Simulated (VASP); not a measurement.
A run of VASP 6.6.1 is set up as follows.

INCAR

```
SYSTEM = NbWS5
PREC = Accurate
ENCUT = 500
EDIFF = 1E-6
ISMEAR = 0
SIGMA = 0.15
LREAL = .FALSE.
LASPH = .TRUE.
NELM = 120
ALGO = Normal
ISIF = 2
LWAVE = .FALSE.
LCHARG = .FALSE.
GGA = PE
NBANDS = 38
GGA_COMPAT = .FALSE.
```

File KPOINTS:

```
regular mesh
0
G
  3 3 3
  0 0 0
```

POSCAR

```
NbWS5
1.0
    0.0000000000      4.4225867306      4.4225867306
    4.4225867306      0.0000000000      4.4225867306
    4.4225867306      4.4225867306      0.0000000000
Nb W S
1 1 5
Direct
    0.7500000000      0.7500000000      0.7500000000
    0.2500000000      0.2500000000      0.2500000000
    0.1087841280      0.1087841280      0.1087841280
    0.1087841280      0.1087841280      0.6736476159
    0.1087841280      0.6736476159      0.1087841280
    0.6736476159      0.1087841280      0.1087841280
    0.5000000000      0.5000000000      0.5000000000
```

Potentials or basis: VASP PAW PBE potentials, release 64 (Nb_sv, W_sv, S).

Run with:

```sh
$ cat potpaw_PBE.64/Nb_sv/POTCAR potpaw_PBE.64/W_sv/POTCAR potpaw_PBE.64/S/POTCAR > POTCAR
$ mpirun -np 1 vasp_std > vasp.out
```

Q: What does it give for the band gap on the k mesh?

A: Zero (an odd number of electrons rules out a gap without spin polarisation).

Q: Estimate the largest force.

A: 0.037 eV/Å.

Q: Estimate the pressure.

A: 0.5 GPa.

Forces in eV/Å, atoms in the order of the input:
```
Nb   0.000  0.000  0.000
W    0.000  0.000  0.000
S   -0.021 -0.021 -0.021
S    0.021  0.021 -0.021
S    0.021 -0.021  0.021
S   -0.021  0.021  0.021
S    0.000  0.000  0.000
```

Caveat: the k points lie up to 0.41 Å⁻¹ apart, too coarse for converged energies and pressures of a metal; spin-orbit coupling is left out, which moves the levels of the heavy elements; an odd number of electrons without spin polarisation forces a metal; a magnetic or distorted state may lie lower.

Timing: the PBE single point behind this (7 atoms in its input) took 45 s on one MPI rank of Intel Xeon 8481C. The host was shared with other jobs, which can slow a run.
